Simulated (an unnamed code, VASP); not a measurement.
**GaF: VASP beside the unnamed code**

```
Ga F
1.0
     0.00000    2.84624    2.84624
     2.84624    0.00000    2.84624
     2.84624    2.84624    0.00000
Ga F
1 1
Cartesian
  1.4231 1.4231 1.4231
  0.0000 0.0000 0.0000
```

Alike in both runs: task relaxation of cell and atoms; functional PBE0; k mesh 4 × 4 × 4; occupations fermi-dirac, width 0.05 eV; no spin polarisation.

```csv
,VASP,unnamed code
version,VASP 6.6.1,unnamed code
potentials or method,"VASP PAW PBE potentials, release 64 (Ga_d, F)",unnamed-code PAW
plane-wave cutoff (eV),600,420
valence electrons in the cell,20,20
```

The unnamed code gave:

- gap on the k mesh at the Fermi level, each at its own relaxed structure (eV): 3.76
- relaxed volume (Å³/atom): 22.86
- relaxed length of the cell vector where the two differ most in proportion (Å): 4.014

**Question.** Which values does VASP return?

**Answer.** gap on the k mesh at the Fermi level, each at its own relaxed structure (eV): 3.75; relaxed volume (Å³/atom): 22.65; relaxed length of the cell vector where the two differ most in proportion (Å): 4.001.

The k mesh is coarse, so the values compare programs but aren't converged. Noted on the unnamed code's run: the plane-wave basis is chosen anew once the cell has moved, so the energies of steps on either side of that aren't comparable.

How long it took:

|  | VASP | unnamed code |
| --- | --- | --- |
| wall time | not given | 35 s |
| run on | 1 core | 2 threads |
| processor | Intel Xeon Platinum 8488C (Sapphire Rapids) | AMD EPYC 7R13 (Zen 3) |
| GPUs | none | 1 NVIDIA H100 GPU |
| launch command | `mpirun -np 1 vasp_std > vasp.out` | not recorded |

Each run was timed once on a host shared with other jobs, which can slow it. The unnamed code's time covers its whole relaxation, of 4 steps. The unnamed code was a development build. These times show the scale of the cost.
